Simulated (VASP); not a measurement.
A run of VASP 6.6.1 is set up as follows.

INCAR

```
SYSTEM = Tl
ALGO     = Normal         ! electronic algorithm
EDIFF    = 1E-7           ! SCF threshold, eV
ENCUT    = 520            ! plane-wave cutoff, eV
GGA      = PE             ! functional
ISIF     = 2              ! what is computed and relaxed
ISMEAR   = -1             ! smearing method
LASPH    = .True.         ! aspherical terms in the spheres
LCHARG   = .True.         ! write CHGCAR
LELF     = .True.         ! ELF
LREAL    = .False.        ! projectors in reciprocal space
LVHAR    = .True.       
LWAVE    = .False.        ! write WAVECAR
NBANDS   = 12             ! bands
NELM     = 80             ! most SCF steps
PREC     = Accurate       ! precision mode
SIGMA    = 0.08           ! smearing width, eV
```

Contents of KPOINTS:

```
k-points
0
Gamma
  13 13 13
  0 0 0
```

Contents of POSCAR:

```
Tl
1.0
    3.2725387683      0.0000000000      0.0000000000
    0.0000000000      3.2725387683      0.0000000000
    0.0000000000      0.0000000000      3.2725387683
Tl
1
Direct
    0.0000000000      0.0000000000      0.0000000000
```

Potentials or basis: VASP PAW PBE potentials, release 64 (Tl_d).

Command:

```console
$ cat potpaw_PBE.64/Tl_d/POTCAR > POTCAR
$ mpirun -np 1 vasp_std > vasp.out
```

(1) Predict the pressure.

## Answers

(1) -0.5 GPa.

The PBE single point behind this took 18 s (wall time) on one MPI rank of Intel Xeon Platinum 8175M (Skylake/Cascade Lake). The host was shared, so the time is rough.
